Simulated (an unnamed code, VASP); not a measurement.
Bi in VASP and in the unnamed code

INCAR

```
SYSTEM = Bi
PREC     = Accurate       ! precision mode
ENCUT    = 520            ! plane-wave cutoff, eV
EDIFF    = 1E-6           ! SCF threshold, eV
ISMEAR   = -1             ! smearing method
SIGMA    = 0.1            ! smearing width, eV
LREAL    = .False.        ! projectors in reciprocal space
LASPH    = .True.         ! aspherical terms in the spheres
NELM     = 60             ! most SCF steps
ALGO     = Normal         ! electronic algorithm
ISIF     = 2              ! what is computed and relaxed
LWAVE    = .False.        ! write WAVECAR
LCHARG   = .False.        ! write CHGCAR
GGA      = B5             ! functional
ALDAX    = 1.0          
AGGAX    = 1.0          
AGGAC    = 1.0          
ALDAC    = 0.0          
NBANDS   = 22             ! bands
```

KPOINTS

```
Automatic mesh
0
Gamma
  11 11 6
  0 0 0
```

POSCAR

```
Bi
1.0
    3.7665932735      0.0000000000      0.0000000000
   -1.8832966368      3.2619654605      0.0000000000
    0.0000000000      0.0000000000      6.2514312478
Bi
2
Direct
    0.3333333333      0.6666666667      0.2500000000
    0.6666666667      0.3333333333      0.7500000000
```

Input for the unnamed code:

```yaml
crystal:
  lattice:
    - [3.7665932735, 0.0, 0.0]
    - [-1.8832966368, 3.2619654605, 0.0]
    - [0.0, 0.0, 6.2514312478]
  atoms:
    - { symbol: Bi, position: [0.3333333333, 0.6666666667, 0.25] }
    - { symbol: Bi, position: [0.6666666667, 0.3333333333, 0.75] }
hamiltonian:
  xc: blyp
  pseudopotentials:
    kind: paw
    paw:
      Bi: "pseudopotentials/Bi.paw"
basis:
  ecutwfc: 420
  fft_grid_basis: typed
kpoints:
  mp_grid: { grid: [11, 11, 6], shift: [0, 0, 0] }
magnetization:
  spin_polarized: false
scf:
  occupations: { method: fermi_dirac, width: 0.1 }
  lower_state_search: "off"
output:
  stress: true
```

Alike in both runs: task single point; functional BLYP; k mesh 11 × 11 × 6; occupations fermi-dirac, width 0.1 eV; no spin polarisation.

|  | VASP | unnamed code |
| --- | --- | --- |
| version | VASP 6.6.1 | unnamed code |
| potentials or method | VASP PAW PBE potentials, release 64 (Bi_d) | plane waves (420 eV) with PAW, scalar-relativistic |
| plane-wave cutoff (eV) | 520 | 420 |
| valence electrons in the cell | 30 | 30 |

|  | VASP | unnamed code | unnamed code less VASP |
| --- | --- | --- | --- |
| pressure (GPa) | -3.6 | -3.6 | -0.02 |
| traceless stress, the component that is largest in VASP (GPa) | 0.48 | 0.49 | +0.005 |

VASP's potentials were made for PBE, not for BLYP. With one functional, cell and mesh, what is left measures potentials, basis and numerics.

Spin-orbit coupling is off throughout.
